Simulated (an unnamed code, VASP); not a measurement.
# Two plane-wave programs on CsCl

Contents of INCAR:

```
PREC = Accurate ; ENCUT = 500
EDIFF = 1E-6 ; ISMEAR = 0
SIGMA = 0.1 ; LREAL = False
LASPH = True ; NELM = 200
ALGO = Normal ; ISIF = 2
LWAVE = False ; LCHARG = False
ISPIN = 2 ; MAGMOM = 0 0
LORBIT = 11 ; GGA = CA
NBANDS = 19 ; GGA_COMPAT = False
```

Contents of KPOINTS:

```
Automatic mesh
0
Gamma
  2 2 2
```

Contents of POSCAR:

```
CsCl
1.0
    0.0000000000      3.3397814695      3.3397814695
    3.3397814695      0.0000000000      3.3397814695
    3.3397814695      3.3397814695      0.0000000000
Cs Cl
1 1
Direct
    0.0000000000      0.0000000000      0.0000000000
    0.5000000000      0.5000000000      0.5000000000
```

Input for the unnamed code:

```yaml
crystal:
  lattice:
    - [0.0, 3.3397814695, 3.3397814695]
    - [3.3397814695, 0.0, 3.3397814695]
    - [3.3397814695, 3.3397814695, 0.0]
  atoms:
    - { symbol: Cs, position: [0.0, 0.0, 0.0] }
    - { symbol: Cl, position: [0.5, 0.5, 0.5] }
basis:
  ecutwfc: 420
kpoints:
  mp_grid: { grid: [2, 2, 2] }
hamiltonian:
  xc: lda
scf:
  occupations: { method: gaussian, width: 0.1 }
  n_extra_bands: 8
  max_iter: 71
output:
  forces: true
  stress: true
  eigenvalues: true
magnetization:
  spin_polarized: true
```

Alike in both runs: task single point; functional LDA; k mesh 2 × 2 × 2; occupations gaussian, width 0.1 eV; collinear spin.

```csv
,VASP,unnamed code
version,VASP 6.6.1,unnamed code
potentials or method,"VASP PAW LDA potentials, release 64 (Cs_sv, Cl), cutoff 500 eV","scalar-relativistic, plane waves, PAW"
valence electrons in the cell,16,16
```

VASP gave:

```
gap on the k mesh at the Fermi level (eV) : 4.76
least direct gap on the mesh (eV)         : 4.86
pressure (GPa)                            : 0.8
net moment per atom (μB)                  : 0.00
```

**Question.** Which values does the unnamed code return?

**Answer.** gap on the k mesh at the Fermi level (eV): 4.75; least direct gap on the mesh (eV): 4.88; pressure (GPa): 0.7; net moment per atom (μB): 0.00.

LDA's correlation is that of Perdew and Zunger in VASP and of Perdew and Wang (1992) in the unnamed code. The unnamed code's warnings: no starting moments.

The k mesh is coarse, so the values compare programs but aren't converged. Neither program's run includes spin-orbit coupling.

Cost of the runs:

|  | unnamed code | VASP |
| --- | --- | --- |
| wall time | 1.6 s | not given |
| run on | 1 thread | 1 core |
| processor | not recorded | Intel Xeon 6975P-C (Granite Rapids) |
| launch command | `dft run input.yaml --threads 1 --pin off --max-ram 1331MiB --backend cpu --events-out ev --progress --plain --runs-dir out` | `mpirun -np 1 vasp_std > vasp.out` |

Each time is that of a single run on a shared host, so it is rough. A run may also have computed things that aren't shown. The unnamed code was a development build. These times show the scale of the cost.
